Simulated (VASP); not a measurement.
# TiNi (R3m) in VASP: notebook, part 2 of 2

VASP 6.6.1. Earlier steps stand in the parts before.

## 3. Single point, PBEsol, collinear spin, ferromagnetic start

Contents of INCAR:

```
SYSTEM = TiNi
  PREC = Accurate
  ENCUT = 520
  EDIFF = 1E-6
  ISMEAR = 0
  SIGMA = 0.15
  LREAL = .FALSE.
  LASPH = .TRUE.
  NELM = 150
  ALGO = Normal
  ISIF = 2
  LWAVE = .FALSE.
  LCHARG = .FALSE.
  ISPIN = 2
  MAGMOM = 0.31 0.25
  LORBIT = 11
  LMAXMIX = 4
  GGA = PS
  NBANDS = 22
```

Contents of KPOINTS:

```
Automatic mesh
0
G
  16 16 16
  0 0 0
```

Contents of POSCAR:

```
TiNi
1.0
    3.0150000000      0.0000000000      0.0000000000
    0.0000000000      3.0150000000      0.0000000000
    0.0000000000      0.0000000000      3.0150000000
Ti Ni
1 1
Direct
    0.4281902650      0.4281902650      0.4281902650
    0.0000000000      0.0000000000      0.0000000000
```

Potentials or basis: VASP PAW PBE potentials, release 64 (Ti_sv, Ni).

Run with:

```bash
> cat potpaw_PBE.64/Ti_sv/POTCAR potpaw_PBE.64/Ni/POTCAR > POTCAR
> mpirun -np 1 vasp_std > vasp.out
```

OUTCAR:

```text
SYSTEM = TiNi
   PREC = Accurate
   ENCUT = 520
   EDIFF = 1E-6
   ISMEAR = 0
   LREAL = .FALSE.
   LASPH = .TRUE.
   NELM = 150
   ISIF = 2
   ISPIN = 2
   LORBIT = 11
   GGA = PS

 ion  position               nearest neighbor table
   1  0.428  0.428  0.428-   2 2.24   2 2.51   2 2.51   2 2.51   2 2.76   2 2.76   2 2.76   2 2.99

   2  0.000  0.000  0.000-   1 2.24   1 2.51   1 2.51   1 2.51   1 2.76   1 2.76   1 2.76   1 2.99

  LATTYP: Found a simple cubic cell.
 ALAT       =     3.0150000000

  Lattice vectors:

 A1 = (   3.0150000000,   0.0000000000,   0.0000000000)
 A2 = (   0.0000000000,   3.0150000000,   0.0000000000)
 A3 = (   0.0000000000,   0.0000000000,   3.0150000000)

Analysis of symmetry for initial positions (statically):
=====================================================================
 Subroutine PRICEL returns:
 Original cell was already a primitive cell.

 Routine SETGRP: Setting up the symmetry group for a
 simple cubic supercell.

 Subroutine GETGRP returns: Found  6 space group operations
 (whereof  6 operations were pure point group operations)
 out of a pool of 48 trial point group operations.

The static configuration has the point symmetry C_3v.

Analysis of symmetry for dynamics (positions and initial velocities):
=====================================================================
 Subroutine PRICEL returns:
 Original cell was already a primitive cell.

 Routine SETGRP: Setting up the symmetry group for a
 simple cubic supercell.

 Subroutine GETGRP returns: Found  6 space group operations
 (whereof  6 operations were pure point group operations)
 out of a pool of 48 trial point group operations.

The dynamic configuration has the point symmetry C_3v.

Analysis of structural, dynamic, and magnetic symmetry:
=====================================================================
 Subroutine PRICEL returns:
 Original cell was already a primitive cell.

[... 151 lines left out ...]
  ext. energy  EPLUGINS =         0.00000000
  ---------------------------------------------------
  free energy    TOTEN  =       -14.93662121 eV

  energy without entropy =      -14.90235344  energy(sigma->0) =      -14.91948733

 E-fermi :   9.1181     XC(G=0): -12.4764

 val. band max:        9.1161661525   @ k =   0.3750   0.1250   0.0625
 cond. band min:       9.1227972969   @ k =   0.1875   0.1875   0.0000
 fundamental gap:      0.0066311444
 Fermi energy:         9.1180879998

 spin component 1

 k-point     1 :       0.0000    0.0000    0.0000
  band No.  band energies     occupation
      1     -47.7739      1.00000
      2     -24.0139      1.00000
      3     -23.9786      1.00000
      4     -23.9786      1.00000
      5       1.4700      1.00000
      6       5.2746      1.00000
[... 589 lines left out ...]
     21      25.2683      0.00000
     22      26.6636      0.00000

 [... further k-points ...]

 spin component 2

 k-point     1 :       0.0000    0.0000    0.0000
  band No.  band energies     occupation
      1     -47.7739      1.00000
      2     -24.0138      1.00000
      3     -23.9786      1.00000
      4     -23.9786      1.00000
      5       1.4699      1.00000
      6       5.2746      1.00000
[... 589 lines left out ...]
     21      25.2683      0.00000
     22      26.6636      0.00000

 [... further k-points ...]

------------------------ aborting loop because EDIFF is reached ----------------------------------------

  FORCE on cell =-STRESS in cart. coord.  units (eV):
  Direction    XX          YY          ZZ          XY          YZ          ZX
  --------------------------------------------------------------------------------------
  -------------------------------------------------------------------------------------
  Total       -0.0546452     -0.0546452     -0.0546452      0.4539224      0.4539224      0.4539224
  in kB       -3.1944856     -3.1944856     -3.1944856     26.5356835     26.5356835     26.5356835
  external PRESSURE =      -3.1944856 kB  Pullay stress =       0.0000000 kB

 VOLUME and BASIS-vectors are now :
 -----------------------------------------------------------------------------
  energy-cutoff  :      520.00
  volume of cell :       27.41
      direct lattice vectors                 reciprocal lattice vectors
     3.015000000  0.000000000  0.000000000     0.331674959  0.000000000  0.000000000
     0.000000000  3.015000000  0.000000000     0.000000000  0.331674959  0.000000000
     0.000000000  0.000000000  3.015000000     0.000000000  0.000000000  0.331674959

 POSITION                                       TOTAL-FORCE (eV/Angst)
 -----------------------------------------------------------------------------------
      1.29099      1.29099      1.29099         0.848141      0.848141      0.848141
      0.00000      0.00000      0.00000        -0.848141     -0.848141     -0.848141
 -----------------------------------------------------------------------------------
    total drift:                                0.000111      0.000111      0.000110

  FREE ENERGIE OF THE ION-ELECTRON SYSTEM (eV)
  ---------------------------------------------------
  free  energy   TOTEN  =       -14.9366212094 eV

  energy  without entropy=      -14.9023534407  energy(sigma->0) =      -14.91948733

 total charge

# of ion       s       p       d       tot
------------------------------------------
    1        2.249   6.164   1.889  10.302
    2        0.600   0.479   8.337   9.415
--------------------------------------------------
tot          2.849   6.643  10.226  19.718

 magnetization (x)

# of ion       s       p       d       tot
------------------------------------------
    1        0.000   0.000   0.000   0.000
    2       -0.000  -0.000  -0.000  -0.000
--------------------------------------------------
tot          0.000   0.000  -0.000  -0.000
```

OSZICAR:

```text
N       E                     dE             d eps       ncg     rms          rms(c)
DAV:   1     0.182979454715E+03    0.18298E+03   -0.10102E+04 37936   0.127E+03
DAV:   2    -0.965770805410E+00   -0.18395E+03   -0.17573E+03 37020   0.320E+02
DAV:   3    -0.167406950374E+02   -0.15775E+02   -0.15326E+02 55938   0.902E+01
DAV:   4    -0.173689235795E+02   -0.62823E+00   -0.62571E+00 39624   0.158E+01
DAV:   5    -0.173874037659E+02   -0.18480E-01   -0.18477E-01 44426   0.260E+00    0.139E+01
DAV:   6    -0.155963804052E+02    0.17910E+01   -0.90595E+00 41768   0.451E+01    0.767E+00
DAV:   7    -0.165144543964E+02   -0.91807E+00   -0.11352E+01 45314   0.368E+01    0.176E+01
DAV:   8    -0.149456524892E+02    0.15688E+01   -0.10204E+01 42586   0.265E+01    0.169E+00
DAV:   9    -0.149491333613E+02   -0.34809E-02   -0.26360E-01 53750   0.509E+00    0.164E+00
DAV:  10    -0.149375383971E+02    0.11595E-01   -0.43474E-02 47920   0.235E+00    0.543E-01
DAV:  11    -0.149369458514E+02    0.59255E-03   -0.21306E-03 54416   0.420E-01    0.273E-01
DAV:  12    -0.149366785477E+02    0.26730E-03   -0.10309E-03 44968   0.296E-01    0.873E-02
DAV:  13    -0.149366304955E+02    0.48052E-04   -0.15342E-04 55136   0.103E-01    0.327E-02
DAV:  14    -0.149366260825E+02    0.44130E-05   -0.63801E-06 41090   0.230E-02    0.235E-02
DAV:  15    -0.149366218211E+02    0.42614E-05   -0.71389E-06 39452   0.242E-02    0.790E-03
DAV:  16    -0.149366212094E+02    0.61167E-06   -0.95175E-07 19378   0.843E-03
   1 F= -.14936621E+02 E0= -.14919487E+02  d E =-.342678E-01  mag=     0.0000
```

stdout:

```text
POSCAR found type information on POSCAR TiNi
 POSCAR found :  2 types and       2 ions
 scaLAPACK will be used
 -----------------------------------------------------------------------------
|                                                                             |
|                                                                             |
|     You enforced a specific xc type in the INCAR file but a different       |
|     I HOPE YOU KNOW WHAT YOU ARE DOING!                                     |
|                                                                             |
 -----------------------------------------------------------------------------

 LDA part: xc-table for (Slater+PW92), standard interpolation
 POSCAR, INCAR and KPOINTS ok, starting setup
 FFT: planning ... GRIDC
 FFT: planning ... GRID_SOFT
 FFT: planning ... GRID
 WAVECAR not read
 entering main loop
```

It took 4.8 min on 1 thread of Intel Xeon 6975P-C (Granite Rapids), shared host; peak memory 0.46 GiB.

Results:

```
Free energy                                           : -14.9366 eV
Pressure                                              : -0.3 GPa
Largest force                                         : 1.469 eV/Å
Band gap on the k mesh                                : zero (filled and empty bands overlap)
Net moment                                            : 0.00 μB per cell
Valence electrons inside the program's atomic spheres : Ti 10.30; Ni 9.41
```

Forces in eV/Å, atoms in the order of the input:
```
Ti   0.848  0.848  0.848
Ni  -0.848 -0.848 -0.848
```

Levels at points of the mesh, in eV from the Fermi level:
Spin up:
```csv
k point,band 9,band 10,band 11,band 12,band 13,band 14
"(0.00, 0.00, 0.00)",-1.94,-1.94,0.24,0.24,2.41,2.41
"(0.50, 0.00, 0.00)",-2.32,-1.96,-0.80,-0.09,0.93,1.07
"(0.50, 0.50, 0.00)",-1.41,-0.93,0.11,0.48,1.53,2.13
"(0.50, 0.50, 0.50)",-2.00,-1.91,-1.37,-1.37,3.08,3.08
```
Spin down:
| k point | band 9 | band 10 | band 11 | band 12 | band 13 | band 14 |
| --- | --- | --- | --- | --- | --- | --- |
| (0.00, 0.00, 0.00) | -1.94 | -1.94 | 0.24 | 0.24 | 2.41 | 2.41 |
| (0.50, 0.00, 0.00) | -2.32 | -1.96 | -0.80 | -0.09 | 0.93 | 1.07 |
| (0.50, 0.50, 0.00) | -1.41 | -0.93 | 0.11 | 0.48 | 1.53 | 2.13 |
| (0.50, 0.50, 0.50) | -2.00 | -1.91 | -1.37 | -1.37 | 3.08 | 3.08 |

Caveat: the cell differs from its parent crystal (all Ti atoms moved +0.375 Å, as atom 1 towards its neighbour atom 2 (Ni) at 2.611 Å); the PAW data sets were made with another functional, which shifts forces and pressure a little.
